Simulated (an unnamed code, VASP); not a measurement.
# Co: VASP beside the unnamed code

```
Co
1.0
     0.00000    2.32550    2.32550
     2.32550    0.00000    2.32550
     2.32550    2.32550    0.00000
Co
2
Direct
  0.12500 0.12500 0.12500
  0.87500 0.87500 0.87500
```

Alike in both runs: task single point; functional r2SCAN; k mesh 13 × 13 × 13; occupations fermi-dirac, width 0.1 eV; no spin polarisation.

```csv
,VASP,unnamed code
version,VASP 6.6.1,unnamed code
potentials or method,"VASP PAW PBE potentials, release 64 (Co)","plane waves (500 eV) with PAW, scalar-relativistic"
plane-wave cutoff (eV),520,500
valence electrons in the cell,18,34
```

```tsv
	VASP	unnamed code	unnamed code less VASP
pressure (GPa)	24.0	25.4	+1.40
```

VASP's potentials were made for PBE, not for r2SCAN. With one functional, cell and mesh, what is left measures potentials, basis and numerics. VASP's potentials hold 18 valence electrons a cell and the unnamed code's 34, so a difference there can come from the potentials and not from the codes.

Time and hardware:

|  | VASP | unnamed code |
| --- | --- | --- |
| wall time | not given | 10 s |
| run on | 1 core | 1 thread |
| processor | AMD EPYC 9R45 (Zen 5) | Intel Xeon Platinum 8259CL (Skylake/Cascade Lake) |
| launch command | `mpirun -np 1 vasp_std > vasp.out` | `dft run input.yaml --threads 1 --pin off --max-ram 3584MiB --backend cpu --events-out ev --progress --plain --runs-dir out` |

Each run was timed once on a host shared with other jobs, which can slow it. A time includes anything else that the run computed. The unnamed code was a development build. These times show the scale of the cost.
